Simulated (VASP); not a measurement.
# MgS (P6_3mc) in VASP: a series of runs

Aim: see how the results for MgS move with the level of theory and the settings. Levels: PBE+D3(BJ), PBEsol. Tasks: single point.

Program: VASP 6.6.1. These are calculated values, not measurements. Logs are shortened: lines on timing, memory, paths and dates and some standing lists are left out, and cuts for length are marked.

## 1. The cell of the first run

Symmetry: P6_3mc, No. 186, hexagonal system. The conventional cell has a = 3.991 Å, b = 3.991 Å, c = 12.912 Å, α = 90.00°, β = 90.00°, γ = 120.00°. Mg (site symmetry 3m) has 4 S at 2.44 Å within 3.2 Å. Mg (site symmetry 3m) has 4 S at 2.43 to 2.44 Å within 3.2 Å. S (site symmetry 3m) has 4 Mg at 2.43 to 2.44 Å within 3.2 Å. Within 3.2 Å of S (site symmetry 3m) lie 4 Mg at 2.44 Å.

## 2. Single point, PBE+D3(BJ)

INCAR

```
SYSTEM = MgS
ALGO = Normal ; EDIFF = 1E-7
ENCUT = 520 ; GGA = PE
ISIF = 2 ; ISMEAR = 0
IVDW = 12 ; LASPH = .TRUE.
LCHARG = .TRUE. ; LELF = .TRUE.
LREAL = .FALSE. ; LVHAR = .TRUE.
LWAVE = .FALSE. ; NBANDS = 26
NELM = 60 ; PREC = Accurate
SIGMA = 0.1
```

KPOINTS

```
k-points
0
G
  6 6 1
  0 0 0
```

POSCAR

```
MgS
1.0
    3.9912606827      0.0000000000      0.0000000000
   -1.9956303413      3.4565331443      0.0000000000
    0.0000000000      0.0000000000     12.9118540139
Mg S
4 4
Direct
    0.6666666667      0.3333333333      0.0382491724
    0.0000000000      0.0000000000      0.2873297322
    0.0000000000      0.0000000000      0.7873297322
    0.3333333333      0.6666666667      0.5382491724
    0.6666666667      0.3333333333      0.2268815989
    0.0000000000      0.0000000000      0.9765035366
    0.0000000000      0.0000000000      0.4765035366
    0.3333333333      0.6666666667      0.7268815989
```

Potentials or basis: VASP PAW PBE potentials, release 64 (Mg, S).

Started as:

```console
> cat potpaw_PBE.64/Mg/POTCAR potpaw_PBE.64/S/POTCAR > POTCAR
> mpirun -np 1 vasp_std > vasp.out
```

OUTCAR:

```text
SYSTEM = MgS
   EDIFF = 1E-7
   ENCUT = 520
   GGA = PE
   ISIF = 2
   ISMEAR = 0
   IVDW = 12
   LASPH = .TRUE.
   LREAL = .FALSE.
   NELM = 60
   PREC = Accurate
 IVDW          = 12

 ion  position               nearest neighbor table
   1  0.667  0.333  0.038-   5 2.44   6 2.44   6 2.44   6 2.44
   2  0.000  0.000  0.287-   5 2.43   5 2.43   5 2.43   7 2.44
   3  0.000  0.000  0.787-   8 2.43   8 2.43   8 2.43   6 2.44
   4  0.333  0.667  0.538-   8 2.44   7 2.44   7 2.44   7 2.44
   5  0.667  0.333  0.227-   2 2.43   2 2.43   2 2.43   1 2.44
   6  0.000  0.000  0.977-   1 2.44   1 2.44   1 2.44   3 2.44
   7  0.000  0.000  0.477-   4 2.44   4 2.44   4 2.44   2 2.44
   8  0.333  0.667  0.727-   3 2.43   3 2.43   3 2.43   4 2.44

  LATTYP: Found a hexagonal cell.
 ALAT       =     3.9912606827
 C/A-ratio  =     3.2350314952

  Lattice vectors:

 A1 = (   3.9912606827,   0.0000000000,   0.0000000000)
 A2 = (  -1.9956303413,   3.4565331443,   0.0000000000)
 A3 = (   0.0000000000,   0.0000000000,  12.9118540139)

Analysis of symmetry for initial positions (statically):
=====================================================================
 Subroutine PRICEL returns:
 Original cell was already a primitive cell.

 Routine SETGRP: Setting up the symmetry group for a
 hexagonal supercell.

 Subroutine GETGRP returns: Found 12 space group operations
 (whereof  6 operations were pure point group operations)
 out of a pool of 24 trial point group operations.

The static configuration has the point symmetry C_3v.
 The point group associated with its full space group is C_6v.

Analysis of symmetry for dynamics (positions and initial velocities):
=====================================================================
 Subroutine PRICEL returns:
 Original cell was already a primitive cell.

 Routine SETGRP: Setting up the symmetry group for a
 hexagonal supercell.

 Subroutine GETGRP returns: Found 12 space group operations
 (whereof  6 operations were pure point group operations)
 out of a pool of 24 trial point group operations.

The dynamic configuration has the point symmetry C_3v.
 The point group associated with its full space group is C_6v.

 Subroutine INISYM returns: Found 12 space group operations
 (whereof  6 operations are pure point group operations),
 and found     1 'primitive' translations

----------------------------------------------------------------------------------------

                                     Primitive cell

  volume of cell :     178.1310

  direct lattice vectors                    reciprocal lattice vectors
[... 91 lines left out ...]
   PSTRESS=    0.0 pullay stress
   NELECT =      32.0000    total number of electrons
   NUPDOWN=      -1.0000    fix difference up-down
   EMIN   =  10.00;   EMAX   =-10.00  energy-range for DOS
   EFERMI =   0.00;   METHOD = LEGACY
   ISMEAR =     0;   SIGMA  =   0.10  broadening in eV -4-tet -1-fermi 0-gaus
   EFERMI_NEDOS =   21; number of points for ismear=-14 and -15
   IALGO  =     38    algorithm
   IMIX   =      4    mixing-type and parameters
     AMIX     =   0.40;   BMIX     =  1.00
     AMIX_MAG =   1.60;   BMIX_MAG =  1.00
  volume/ion in A,a.u.               =      22.27       150.26
  Fermi-wavevector in a.u.,A,eV,Ry     =   0.923730  1.745596 11.609538  0.853277
  Thomas-Fermi vector in A             =   2.049398
   LORBIT       =      0    0 simple, 1 ext, 2 COOP (PROOUT), +10 PAW based schemes
   GGA     = PE    functional components
   LHFCALC =     F    Hartree Fock is set to
   AEXX    =    0.0000 exact exchange contribution
   IVDW    =    12    specifies the selected vdW correction
   LEPSILON=     F    determine dielectric tensor
   LRPA    =     F    only Hartree local field effects (RPA)
 non-spin polarized calculation
 Gauss-broadening in eV      SIGMA  =   0.10
  energy-cutoff  :      520.00
  volume of cell :      178.13
 maximum number of plane-waves:      4823
 NGX is ok and might be reduce to    30
   NGX = 15   NGY = 15   NGZ = 49

 number of electron      32.0000008 magnetization

 Free energy of the ion-electron system (eV)
  ---------------------------------------------------
  ext. energy  EPLUGINS =         0.00000000
  ---------------------------------------------------
  free energy    TOTEN  =       -33.87309862 eV

  energy without entropy =      -33.87309862  energy(sigma->0) =      -33.87309862

 E-fermi :   1.6811     XC(G=0):  -8.4566

 val. band max:        1.2316294291   @ k =   0.0000   0.0000   0.0000
 cond. band min:       4.7812750992   @ k =   0.0000   0.0000   0.0000
 fundamental gap:      3.5496456701
 Fermi energy:         1.6810961907

 k-point     1 :       0.0000    0.0000    0.0000
  band No.  band energies     occupation
      1     -10.1521      2.00000
      2      -9.8229      2.00000
      3      -9.8125      2.00000
      4      -9.4229      2.00000
      5      -1.9953      2.00000
      6      -0.6878      2.00000
[... 192 lines left out ...]
     25       9.2494      0.00000
     26       9.8457      0.00000

------------------------ aborting loop because EDIFF is reached ----------------------------------------

 Edisp (eV)   -2.20837

 E8    (eV) :    -0.8871

  FORCE on cell =-STRESS in cart. coord.  units (eV):
  Direction    XX          YY          ZZ          XY          YZ          ZX
  --------------------------------------------------------------------------------------
  -------------------------------------------------------------------------------------
  Total      -0.16132    -0.16132    -0.11446    -0.00000     0.00000     0.00000
  in kB      -1.45098    -1.45098    -1.02954    -0.00000     0.00000     0.00000
  external pressure =       -1.31 kB  Pullay stress =        0.00 kB

 VOLUME and BASIS-vectors are now :
 -----------------------------------------------------------------------------
  energy-cutoff  :      520.00
  volume of cell :      178.13
      direct lattice vectors                 reciprocal lattice vectors
     3.991260683  0.000000000  0.000000000     0.250547403  0.144653611  0.000000000
    -1.995630341  3.456533144  0.000000000     0.000000000  0.289307221  0.000000000
     0.000000000  0.000000000 12.911854014     0.000000000  0.000000000  0.077448211

 POSITION                                       TOTAL-FORCE (eV/Angst)
 -----------------------------------------------------------------------------------
      1.99563      1.15218      0.49387        -0.000000     -0.000000     -0.003256
      0.00000      0.00000      3.70996        -0.000000      0.000000      0.007443
      0.00000      0.00000     10.16589         0.000000     -0.000000      0.007443
     -0.00000      2.30436      6.94979         0.000000      0.000000     -0.003256
      1.99563      1.15218      2.92946        -0.000000      0.000000     -0.001696
      0.00000      0.00000     12.60847        -0.000000      0.000000     -0.002491
      0.00000      0.00000      6.15254        -0.000000      0.000000     -0.002491
     -0.00000      2.30436      9.38539         0.000000     -0.000000     -0.001696
 -----------------------------------------------------------------------------------
    total drift:                               -0.000000     -0.000000      0.001337

  FREE ENERGIE OF THE ION-ELECTRON SYSTEM (eV)
  ---------------------------------------------------
  free  energy   TOTEN  =       -36.0814708953 eV

  energy  without entropy=      -36.0814708953  energy(sigma->0) =      -36.08147090
```

stdout:

```text
POSCAR found type information on POSCAR MgS
 POSCAR found :  2 types and       8 ions
 scaLAPACK will be used
 LDA part: xc-table for (Slater+PW92), standard interpolation
 POSCAR, INCAR and KPOINTS ok, starting setup
 FFT: planning ... GRIDC
 FFT: planning ... GRID_SOFT
 FFT: planning ... GRID
 WAVECAR not read
 entering main loop
```

It took 93 s on 1 thread of Intel Xeon 8259CL, shared host; peak memory 0.27 GiB.

Results:

```
Free energy                : -36.0815 eV
Pressure                   : -0.1 GPa
Largest force              : 0.007 eV/Å
Band gap on the k mesh     : 3.55 eV
Dispersion energy per atom : -0.276 eV
```

Forces on the atoms (eV/Å):
```
Mg   0.000  0.000 -0.003
Mg   0.000  0.000  0.007
Mg   0.000  0.000  0.007
Mg   0.000  0.000 -0.003
S    0.000  0.000 -0.002
S    0.000  0.000 -0.002
S    0.000  0.000 -0.002
S    0.000  0.000 -0.002
```

Caveat: the k points lie up to 0.49 Å⁻¹ apart.

## 3. Single point, PBE+D3(BJ)

INCAR

```
  PREC = Accurate
  ENCUT = 520
  EDIFF = 1E-7
  ISMEAR = 0
  SIGMA = 0.1
  LREAL = F
  LASPH = T
  NELM = 100
  ALGO = Normal
  ISIF = 2
  LWAVE = F
  LCHARG = T
  GGA = PE
  IVDW = 12
  LELF = T
  LVHAR = T
  NBANDS = 26
```

KPOINTS

```
Automatic mesh
0
Gamma
  6 6 2
```

POSCAR

```
MgS
1.0
    3.9912606827      0.0000000028      0.0000000000
   -1.9956303438      3.4565331429      0.0000000000
    0.0000000000      0.0000000000     12.9118540139
Mg S
4 4
Direct
    0.6666666667      0.3333333333      0.0382491724
    0.0000000000      0.0000000000      0.2873297322
    0.0000000000      0.0000000000      0.7873297322
    0.3333333333      0.6666666667      0.5382491724
    0.6666666667      0.3333333333      0.2268815989
    0.0000000000      0.0000000000     -0.0234964634
    0.0000000000      0.0000000000      0.4765035366
    0.3333333333      0.6666666667      0.7268815989
```

Potentials or basis: VASP PAW PBE potentials, release 64 (Mg, S).

Started as:

```console
> cat potpaw_PBE.64/Mg/POTCAR potpaw_PBE.64/S/POTCAR > POTCAR
> mpirun -np 1 vasp_std > vasp.out
```

It took 2.7 min on 1 thread of Intel Xeon 8259CL, shared host; peak memory 0.29 GiB.

Results (log left out):

```
Free energy                : -36.0918 eV
Pressure                   : -0.1 GPa
Band gap on the k mesh     : 3.55 eV
Dispersion energy per atom : -0.276 eV
```

Forces on the atoms (eV/Å):
```
Mg   0.000  0.000 -0.002
Mg   0.000  0.000  0.001
Mg   0.000  0.000  0.001
Mg   0.000  0.000 -0.002
S    0.000  0.000 -0.001
S    0.000  0.000  0.002
S    0.000  0.000  0.002
S    0.000  0.000 -0.001
```

Levels at points of the mesh, in eV from the valence-band top:
```
           k point  band 14  band 15  band 16  band 17  band 18  band 19
(0.00, 0.00, 0.00)    -0.06    -0.06     0.00     3.55     4.96     4.99
(0.50, 0.00, 0.00)    -0.76    -0.48    -0.39     4.16     4.40     5.34
(0.00, 0.00, 0.50)    -0.12    -0.12    -0.12     4.22     4.22     5.09
(0.50, 0.00, 0.50)    -0.77    -0.52    -0.52     4.50     4.50     5.25
```

(Continued in part 2 of 2.)
